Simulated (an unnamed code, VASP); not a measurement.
**One calculation of MnS, two programs**

File INCAR:

```
SYSTEM = MnS
PREC = Accurate
ENCUT = 600
EDIFF = 1E-7
ISMEAR = -1
SIGMA = 0.05
LREAL = .False.
LASPH = .True.
NELM = 150
ALGO = Normal
ISIF = 3
LWAVE = .False.
LCHARG = .False.
ISPIN = 2
MAGMOM = 4 0
LORBIT = 11
LMAXMIX = 4
GGA = RP
IVDW = 12
IBRION = 2
NSW = 80
EDIFFG = -0.02
```

KPOINTS

```
Automatic mesh
0
Gamma
  9 9 9
  0 0 0
```

The input POSCAR:

```
MnS
1.0
    0.0000000000      2.6045000000      2.6045000000
    2.6045000000      0.0000000000      2.6045000000
    2.6045000000      2.6045000000      0.0000000000
Mn S
1 1
Direct
    0.0000000000      0.0000000000      0.0000000000
    0.5000000000      0.5000000000      0.5000000000
```

Contents of input.yaml:

```yaml
crystal:
  lattice:
    - [0.0, 2.6045, 2.6045]
    - [2.6045, 0.0, 2.6045]
    - [2.6045, 2.6045, 0.0]
  atoms:
    - { symbol: Mn, position: [0.0, 0.0, 0.0], spin: 4.0 }
    - { symbol: S, position: [0.5, 0.5, 0.5] }
kpoints:
  mp_grid: { grid: [9, 9, 9] }
scf:
  occupations: { method: fermi_dirac, width: 0.05 }
hamiltonian:
  xc: rpbe
  dispersion: d3bj
  pseudopotentials: { kind: all_electron, lapw: { basis_error: 0.001 } }
magnetization:
  spin_polarized: true
output:
  forces: true
  stress: true
relax:
  f_tol: 0.02
  max_steps: 60
  cell: {}
```

Alike in both runs: task relaxation of cell and atoms; functional RPBE; dispersion D3(BJ); k mesh 9 × 9 × 9; occupations fermi-dirac, width 0.05 eV; collinear spin.

```csv
,VASP,unnamed code
version,VASP 6.6.1,unnamed code
potentials or method,"VASP PAW PBE potentials, release 64 (Mn_pv, S), cutoff 600 eV","all-electron LAPW, scalar-relativistic"
```

```tsv
	VASP	unnamed code	unnamed code less VASP
net moment per atom (μB)	1.87	2.21	+0.344
size of the moment on the site where the two differ most (μB)	3.49	4.16	+0.673
relaxed volume (Å³/atom)	13.39	15.79	+2.400
relaxed length of the cell vector where the two differ most in proportion (Å)	3.358	3.548	+0.1897
```

The net moments are unlike, so the other rows may belong to different states. VASP's potentials were made for PBE, not for RPBE. Site moments also hang on the region over which each program counts them. The unnamed code ran all-electron here, and VASP with PAW potentials.

Noted on VASP's run: the volume moved by over 15 %.

Cost of the runs:

- unnamed code: 78 s of wall time on 2 threads of an Arm Neoverse V1, started by `dft run input.yaml --threads 2 --pin off --max-ram 6144MiB --backend cpu --events-out ev --progress --plain --runs-dir out`.

Each run was timed once on a host shared with other jobs, which can slow it. The unnamed code's time covers its whole relaxation, of 12 steps. The unnamed code was a development build. These times show the scale of the cost.
